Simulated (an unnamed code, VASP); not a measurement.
## Ge: VASP beside the unnamed code

```
Ge
1.0
     3.99759    0.00000    0.00000
    -1.99879    3.46201    0.00000
     0.00000    0.00000    6.59938
Ge
4
Cartesian
  1.9988 1.1540 0.4151
  0.0000 2.3080 3.7148
  1.9988 1.1540 2.8846
  0.0000 2.3080 6.1843
```

Alike in both runs: task single point; functional r2SCAN; k mesh 10 × 10 × 6; no spin polarisation.

|  | VASP | unnamed code |
| --- | --- | --- |
| version | VASP 6.6.1 | unnamed code |
| potentials or method | VASP PAW PBE potentials, release 64 (Ge_d), cutoff 550 eV | plane waves, PAW |
| occupations | methfessel-paxton of order 1, width 0.05 eV | cold, width 0.05 eV |
| valence electrons in the cell | 56 | 56 |

|  | VASP | unnamed code | unnamed code less VASP |
| --- | --- | --- | --- |
| pressure (GPa) | 0.1 | 0.0 | -0.10 |
| traceless stress, the component that is largest in VASP (GPa) | 0.13 | 0.09 | -0.040 |

VASP's potentials were made for PBE, not for r2SCAN.
